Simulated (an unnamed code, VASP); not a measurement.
This is a calculation of Sc for the unnamed code.

Contents of input.yaml:

```yaml
crystal:
  lattice:
    - [-1.9172054859, 1.9172054859, 1.717603]
    - [1.9172054859, -1.9172054859, 1.717603]
    - [1.9172054859, 1.9172054859, -1.717603]
  atoms:
    - { symbol: Sc, position: [0.0, 0.0, 0.0] }
hamiltonian:
  xc: pbe
  pseudopotentials: { kind: paw }
  dispersion: d3bj
kpoints:
  mp_grid: { grid: [10, 10, 10] }
scf:
  occupations: { method: fermi_dirac, width: 0.05 }
output:
  forces: true
  stress: true
  eigenvalues: true
relax:
  f_tol: 0.01
  max_steps: 40
  cell: { stress_tol: 0.05 }
```

Potentials or basis: unnamed-code PAW.

The run is started by

```bash
$ dft run input.yaml --threads 2 --pin off --max-ram 5632MiB --backend cpu --events-out ev --progress --plain --runs-dir out
```

Set up the same calculation for VASP 6.6.1. Potentials there: VASP PAW PBE potentials, release 64 (Sc_sv).

As run (the cutoff follows the program's own potentials):

File INCAR:

```
SYSTEM = Sc
PREC = Accurate
ENCUT = 600
EDIFF = 1E-6
ISMEAR = -1
SIGMA = 0.05
LREAL = .FALSE.
LASPH = .TRUE.
NELM = 80
ALGO = Normal
ISIF = 3
LWAVE = .FALSE.
LCHARG = .FALSE.
GGA = PE
IVDW = 12
IBRION = 2
NSW = 60
EDIFFG = -0.01
```

The input KPOINTS:

```
Automatic mesh
0
G
  10 10 10
  0 0 0
```

File POSCAR:

```
Sc
1.0
   -1.9172054859      1.9172054859      1.7176030000
    1.9172054859     -1.9172054859      1.7176030000
    1.9172054859      1.9172054859     -1.7176030000
Sc
1
Direct
    0.0000000000      0.0000000000      0.0000000000
```

Potentials or basis: VASP PAW PBE potentials, release 64 (Sc_sv).

Launch:

```sh
$ cat potpaw_PBE.64/Sc_sv/POTCAR > POTCAR
$ mpirun -np 1 vasp_std > vasp.out
```

Both were run:

|  | VASP | unnamed code | unnamed code less VASP |
| --- | --- | --- | --- |
| gap on the k mesh at the Fermi level, each at its own relaxed structure (eV) | none | none | - |
| relaxed volume (Å³/atom) | 23.71 | 23.68 | -0.036 |
| relaxed length of the cell vector where the two differ most in proportion (Å) | 3.135 | 3.133 | -0.0016 |

A gap of «none» marks a metal or a gap that the smearing closes.

Noted on the unnamed code's run: the plane-wave basis is chosen anew once the cell has moved, so the energies of steps on either side of that aren't comparable.

Run times:

|  | unnamed code | VASP |
| --- | --- | --- |
| wall time | 5.5 s | not given |
| run on | 2 threads | 1 core |
| processor | Arm Neoverse V2 | Intel Xeon 6975P-C (Granite Rapids) |
| launch command | `dft run input.yaml --threads 2 --pin off --max-ram 5632MiB --backend cpu --events-out ev --progress --plain --runs-dir out` | `mpirun -np 1 vasp_std > vasp.out` |

Each time is that of a single run on a shared host, so it is rough. The unnamed code's time covers its whole relaxation, of 8 steps. The unnamed code was a development build.
